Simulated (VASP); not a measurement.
# Ge (P6/mmm) in VASP: notebook, part 2 of 2

VASP 6.6.1. The steps go on from the part before.

### Step 4. Relaxation of shape and atoms at fixed volume, PBE

This run uses another cell than the first one, of 17.06 Å³/atom.

File INCAR:

```
SYSTEM = Ge
PREC     = Accurate       ! precision mode
ENCUT    = 500            ! plane-wave cutoff, eV
EDIFF    = 1E-7           ! SCF threshold, eV
ISMEAR   = -1             ! smearing method
SIGMA    = 0.1            ! smearing width, eV
LREAL    = .FALSE.        ! projectors in reciprocal space
LASPH    = .TRUE.         ! aspherical terms in the spheres
NELM     = 120            ! most SCF steps
ALGO     = Normal         ! electronic algorithm
ISIF     = 4              ! what is computed and relaxed
LWAVE    = .FALSE.        ! write WAVECAR
LCHARG   = .FALSE.        ! write CHGCAR
GGA      = PE             ! functional
IBRION   = 2              ! ionic algorithm
NSW      = 50             ! ionic steps
EDIFFG   = -0.005         ! ionic threshold
GGA_COMPAT= .FALSE.      
NELMIN   = 4
```

File KPOINTS:

```
Automatic mesh
0
G
  17 17 15
  0 0 0
```

File POSCAR:

```
Ge
1.0
    2.7599846309      0.0000000000      0.0000000000
   -1.3799923154      2.3902168044      0.0000000000
    0.0000000000      0.0000000000      2.5865281028
Ge
1
Direct
    0.0000000000      0.0000000000      0.0000000000
```

Potentials or basis: VASP PAW PBE potentials, release 64 (Ge_d).

Started as:

```console
> cat potpaw_PBE.64/Ge_d/POTCAR > POTCAR
> mpirun -np 1 vasp_std > vasp.out
```

OUTCAR:

```text
SYSTEM = Ge
   PREC = Accurate
   ENCUT = 500
   EDIFF = 1E-7
   ISMEAR = -1
   LREAL = .FALSE.
   LASPH = .TRUE.
   NELM = 120
   ISIF = 4
   GGA = PE
   IBRION = 2
   NSW = 50
   EDIFFG = -0.005
   NELMIN = 4

 ion  position               nearest neighbor table
   1  0.000  0.000  0.000-

  LATTYP: Found a hexagonal cell.
 ALAT       =     2.7599846309
 C/A-ratio  =     0.9371530819

  Lattice vectors:

 A1 = (   2.7599846309,   0.0000000000,   0.0000000000)
 A2 = (  -1.3799923154,   2.3902168044,   0.0000000000)
 A3 = (   0.0000000000,   0.0000000000,   2.5865281028)

Analysis of symmetry for initial positions (statically):
=====================================================================
 Subroutine PRICEL returns:
 Original cell was already a primitive cell.

 Routine SETGRP: Setting up the symmetry group for a
 hexagonal supercell.

 Subroutine GETGRP returns: Found 24 space group operations
 (whereof 24 operations were pure point group operations)
 out of a pool of 24 trial point group operations.

The static configuration has the point symmetry D_6h.

Analysis of symmetry for dynamics (positions and initial velocities):
=====================================================================
 Subroutine PRICEL returns:
 Original cell was already a primitive cell.

 Routine SETGRP: Setting up the symmetry group for a
 hexagonal supercell.

 Subroutine GETGRP returns: Found 24 space group operations
 (whereof 24 operations were pure point group operations)
 out of a pool of 24 trial point group operations.

The dynamic configuration has the point symmetry D_6h.

 Subroutine INISYM returns: Found 24 space group operations
 (whereof 24 operations are pure point group operations),
 and found     1 'primitive' translations

----------------------------------------------------------------------------------------

                                     Primitive cell

  volume of cell :      17.0632

  direct lattice vectors                    reciprocal lattice vectors
     2.759984631  0.000000000  0.000000000     0.362320858  0.209186045  0.000000000
    -1.379992315  2.390216804  0.000000000     0.000000000  0.418372090  0.000000000
     0.000000000  0.000000000  2.586528103     0.000000000  0.000000000  0.386618649

  length of vectors
     2.759984631  2.759984631  2.586528103     0.418372090  0.418372090  0.386618649

  position of ions in fractional coordinates (direct lattice)
     0.000000000  0.000000000  0.000000000

  ion indices of the primitive-cell ions
   primitive index   ion index
                 1           1

----------------------------------------------------------------------------------------

 KPOINTS: Automatic mesh

Automatic generation of k-mesh.
 Grid dimensions read from file:
 generate k-points for:   17   17   15

 Generating k-lattice:

  Cartesian coordinates                     Fractional coordinates (reciprocal lattice)
[... 41 lines left out ...]
 [... further k-points ...]
   k-points           NKPTS =    264   k-points in BZ     NKDIM =    264   number of bands    NBANDS=     11
   number of dos      NEDOS =    301   number of ions     NIONS =      1
   total plane-waves  NPLWV =   8000
   dimension x,y,z NGX =    20 NGY =   20 NGZ =   20
   dimension x,y,z NGXF=    40 NGYF=   40 NGZF=   40
   ions per type =               1
   NGX,Y,Z   is equivalent  to a cutoff of  12.05, 12.05, 12.85 a.u.
   NGXF,Y,Z  is equivalent  to a cutoff of  24.09, 24.09, 25.71 a.u.
 SYSTEM =  Ge
   PREC   = accura    normal or accurate (medium, high low for compatibility)
   ISTART =      0    job   : 0-new  1-cont  2-samecut
   ICHARG =      2    charge: 1-file 2-atom 10-const
   ISPIN  =      1    spin polarized calculation?
   LNONCOLLINEAR =      F non collinear calculations
   LSORBIT =      F    spin-orbit coupling
   LASPH  =      T    aspherical Exc in radial PAW
   ENCUT  =  500.0 eV  36.75 Ry    6.06 a.u.   5.03  5.03  4.72*2*pi/ulx,y,z
   NELM   =    120;   NELMIN=  4; NELMDL= -5     # of ELM steps
   EDIFF  = 0.1E-06   stopping-criterion for ELM
   LREAL  =      F    real-space projection
   EDIFFG = -.5E-02   stopping-criterion for IOM
   NSW    =     50    number of steps for IOM
   IBRION =      2    ionic relax: 0-MD 1-quasi-New 2-CG
   NFREE  =      1    steps in history (QN), initial steepest desc. (CG)
   ISIF   =      4    stress and relaxation
   ISYM   =      2    0-nonsym 1-usesym 2-fastsym
   POTIM  = 0.5000    time-step for ionic-motion
   TEBEG  =    0.0;   TEEND  =   0.0 temperature during run
   PSTRESS=    0.0 pullay stress
   NELECT =      14.0000    total number of electrons
   NUPDOWN=      -1.0000    fix difference up-down
   EMIN   =  10.00;   EMAX   =-10.00  energy-range for DOS
   EFERMI =   0.00;   METHOD = LEGACY
   ISMEAR =    -1;   SIGMA  =   0.10  broadening in eV -4-tet -1-fermi 0-gaus
   EFERMI_NEDOS =   21; number of points for ismear=-14 and -15
   IALGO  =     38    algorithm
   IMIX   =      4    mixing-type and parameters
     AMIX     =   0.40;   BMIX     =  1.00
     AMIX_MAG =   1.60;   BMIX_MAG =  1.00
  volume/ion in A,a.u.               =      17.06       115.15
  Fermi-wavevector in a.u.,A,eV,Ry     =   1.532606  2.896205 31.958459  2.348880
  Thomas-Fermi vector in A             =   2.639788
   LORBIT       =      0    0 simple, 1 ext, 2 COOP (PROOUT), +10 PAW based schemes
   GGA     = PE    functional components
   LHFCALC =     F    Hartree Fock is set to
   AEXX    =    0.0000 exact exchange contribution
   IVDW    =     0    specifies the selected vdW correction
   LEPSILON=     F    determine dielectric tensor
   LRPA    =     F    only Hartree local field effects (RPA)
 conjugate gradient relaxation of ions
 non-spin polarized calculation
  energy-cutoff  :      500.00
  volume of cell :       17.06
 maximum number of plane-waves:       444
 NGX is ok and might be reduce to    20

--------------------------------------- Ionic step        1  -------------------------------------------

 number of electron      13.9999993 magnetization

 Free energy of the ion-electron system (eV)
  ---------------------------------------------------
  ext. energy  EPLUGINS =         0.00000000
  ---------------------------------------------------
  free energy    TOTEN  =        -4.20548666 eV

  energy without entropy =       -4.19262584  energy(sigma->0) =       -4.19905625

------------------------ aborting loop because EDIFF is reached ----------------------------------------

  FORCE on cell =-STRESS in cart. coord.  units (eV):
  Direction    XX          YY          ZZ          XY          YZ          ZX
  --------------------------------------------------------------------------------------
  -------------------------------------------------------------------------------------
  Total        1.2125370      1.2125370      1.1870917      0.0000000      0.0000000      0.0000000
  in kB      113.8529832    113.8529832    111.4637617      0.0000000      0.0000000      0.0000000
  external PRESSURE =     113.0565760 kB  Pullay stress =       0.0000000 kB
[... 57 lines left out ...]
--------------------------------------- Ionic step        3  -------------------------------------------

 number of electron      13.9999994 magnetization

 Free energy of the ion-electron system (eV)
  ---------------------------------------------------
  ext. energy  EPLUGINS =         0.00000000
  ---------------------------------------------------
  free energy    TOTEN  =        -4.20549410 eV

  energy without entropy =       -4.19261556  energy(sigma->0) =       -4.19905483

 E-fermi :   7.8339     XC(G=0): -11.7475

 val. band max:        7.8278796838   @ k =   0.3529   0.1765   0.0000
 cond. band min:       7.8502172504   @ k =   0.2941   0.0000   0.2667
 fundamental gap:      0.0223375666
 Fermi energy:         7.8338922393

 k-point     1 :       0.0000    0.0000    0.0000
  band No.  band energies     occupation
      1     -17.1110      2.00000
      2     -16.9805      2.00000
      3     -16.9805      2.00000
      4     -16.7855      2.00000
      5     -16.7855      2.00000
      6      -6.2913      2.00000
      7      15.0791      0.00000
      8      16.9938      0.00000
      9      16.9938      0.00000
     10      18.4769      0.00000
     11      22.6403      0.00000
[... 309 lines left out ...]
 k-point    24 :       0.1765    0.1765    0.0000
  band No.  band energies     occupation
      1     -17.0561      2.00000
      2     -16.9922      2.00000
      3     -16.8745      2.00000
      4     -16.8308      2.00000
      5     -16.8015      2.00000
      6      -3.8481      2.00000
      7       7.9652      0.42383
      8       9.9224      0.00000
      9      17.4060      0.00000
     10      21.2015      0.00000
     11      22.4138      0.00000

 [... further k-points ...]
[... 5 lines left out ...]
  --------------------------------------------------------------------------------------
  -------------------------------------------------------------------------------------
  Total        1.2054361      1.2054361      1.2067898      0.0000000      0.0000000      0.0000000
  in kB      113.1862311    113.1862311    113.3133397      0.0000000      0.0000000      0.0000000
  external PRESSURE =     113.2286006 kB  Pullay stress =       0.0000000 kB
[... 16 lines left out ...]
  FREE ENERGIE OF THE ION-ELECTRON SYSTEM (eV)
  ---------------------------------------------------
  free  energy   TOTEN  =        -4.2054940969 eV

  energy  without entropy=       -4.1926155622  energy(sigma->0) =       -4.19905483

 reached required accuracy - stopping structural energy minimisation
```

It took 45 s on 1 thread of Intel Xeon (Emerald Rapids), shared host; peak memory 0.16 GiB.

What came out:

| Property | Result |
| --- | --- |
| Free energy | -4.2055 eV |
| Energy gained by relaxing | 0.0 meV/atom |
| Ionic steps | 3 |
| Pressure after relaxing | 11.3 GPa |
| Band gap on the k mesh | zero (bands 7 and 8 overlap by 10.61 eV) |

Final structure:
```xyz
1
Lattice="2.7608 0.0000 0.0000 -1.3804 2.3909 0.0000 0.0000 0.0000 2.5850" Properties=species:S:1:pos:R:3 pbc="T T T"
Ge    0.0000    0.0000    0.0000
```

### Step 5. Relaxation of shape and atoms at fixed volume, PBE

This run uses another cell than the first one, of 8.34 Å³/atom.

File INCAR:

```
PREC = Accurate
ENCUT = 500
EDIFF = 1E-7
ISMEAR = -1
SIGMA = 0.1
LREAL = F
LASPH = T
NELM = 120
ALGO = Normal
ISIF = 4
LWAVE = F
LCHARG = F
GGA = PE
IBRION = 2
NSW = 50
EDIFFG = -0.005
GGA_COMPAT = F
NELMIN = 4
```

File KPOINTS:

```
regular mesh
0
Gamma
  17 17 15
```

File POSCAR:

```
Ge
1.0
    2.1738784541      0.0000000000      0.0000000000
   -1.0869392270      1.8826339660      0.0000000000
    0.0000000000      0.0000000000      2.0372568929
Ge
1
Direct
    0.0000000000      0.0000000000      0.0000000000
```

Started as:

```console
> cat potpaw_PBE.64/Ge_d/POTCAR > POTCAR
> mpirun -np 1 vasp_std > vasp.out
```

Run time: 21 s. Hardware: 1 thread of Intel Xeon 8481C, shared host; peak memory 0.13 GiB.

Results (log left out):

```
Free energy             : 1.8768 eV
Ionic steps             : 3
Pressure after relaxing : 392.3 GPa
Band gap on the k mesh  : zero (bands 7 and 8 overlap by 18.52 eV)
```

Final structure:
```
CELL_PARAMETERS angstrom
2.17393 0.00000 0.00000
-1.08696 1.88268 0.00000
0.00000 0.00000 2.03717
ATOMIC_POSITIONS crystal
Ge 0.00000 0.00000 0.00000
```

Levels at points of the mesh, in eV from the Fermi level:
| k point | band 3 | band 4 | band 5 | band 6 | band 7 | band 8 | band 9 | band 10 | band 11 |
| --- | --- | --- | --- | --- | --- | --- | --- | --- | --- |
| (0.00, 0.00, 0.00) | -27.39 | -26.33 | -26.33 | -23.86 | 11.29 | 14.97 | 17.13 | 17.13 | 17.50 |

### Step 6. Relaxation of shape and atoms at fixed volume, PBE

This run uses another cell than the first one, of 9.70 Å³/atom.

File INCAR:

```
ALGO = Normal
EDIFF = 1E-7
EDIFFG = -0.005
ENCUT = 500
GGA = PE
GGA_COMPAT = False
IBRION = 2
ISIF = 4
ISMEAR = -1
LASPH = True
LCHARG = False
LREAL = False
LWAVE = False
NELM = 120
NELMIN = 4
NSW = 50
PREC = Accurate
SIGMA = 0.1
```

File KPOINTS:

```
k-points
0
Gamma
  17 17 15
```

File POSCAR:

```
Ge
1.0
    2.2859625316      0.0000000000      0.0000000000
   -1.1429812658      1.9797016245      0.0000000000
    0.0000000000      0.0000000000      2.1422968316
Ge
1
Direct
    0.0000000000      0.0000000000      0.0000000000
```

Potentials or basis: VASP PAW PBE potentials, release 64 (Ge_d).

Started as:

```console
> cat potpaw_PBE.64/Ge_d/POTCAR > POTCAR
> mpirun -np 1 vasp_std > vasp.out
```

Run time: 36 s. Hardware: 1 thread of Intel Xeon (Emerald Rapids), shared host; peak memory 0.14 GiB.

Results (log left out):

```yaml
Free_energy: -0.6799 eV
Energy_gained_by_relaxing: 0.1 meV/atom
Ionic_steps: 3
Pressure_after_relaxing: 227.8 GPa
Band_gap_on_the_k_mesh: zero (bands 7 and 8 overlap by 16.78 eV)
```

Final structure:
```
CELL_PARAMETERS angstrom
2.28716 0.00000 0.00000
-1.14358 1.98074 0.00000
0.00000 0.00000 2.14006
ATOMIC_POSITIONS crystal
Ge 0.00000 0.00000 0.00000
```

Levels at points of the mesh, in eV from the Fermi level:
```
           k point  band 4  band 5  band 6  band 7  band 8  band 9  band 10  band 11
(0.00, 0.00, 0.00)  -25.63  -25.63  -21.20   10.58   13.90   15.22    15.22    17.45
```

### Step 7. Summary

| cell | gap on the mesh (eV) | pressure (GPa) |
| --- | --- | --- |
| relaxed from a = 2.402, b = 2.402, c = 2.251 Å, angles 90.0, 90.0, 120.0°, 1 atom | none | 126.6 |
| relaxed from a = 2.651, b = 2.651, c = 2.485 Å, angles 90.0, 90.0, 120.0°, 1 atom | none | 29.0 |
| relaxed from a = 2.760, b = 2.760, c = 2.587 Å, angles 90.0, 90.0, 120.0°, 1 atom | none | 11.3 |
| relaxed from a = 2.174, b = 2.174, c = 2.037 Å, angles 90.0, 90.0, 120.0°, 1 atom | none | 392.3 |
| relaxed from a = 2.286, b = 2.286, c = 2.142 Å, angles 90.0, 90.0, 120.0°, 1 atom | none | 227.8 |

Alike in all rows: task relaxation of shape and atoms at fixed volume; level PBE; potentials or basis VASP PAW PBE potentials, release 64 (Ge_d); no spin polarisation; k mesh 17 × 17 × 15; cutoff (eV) 500; smearing fermi-dirac 0.1 eV.

Total energies depend on the potentials used, so only differences within one code and one set of settings carry meaning.

The gap in the log of VASP goes by the Fermi energy; the results here count the filled bands.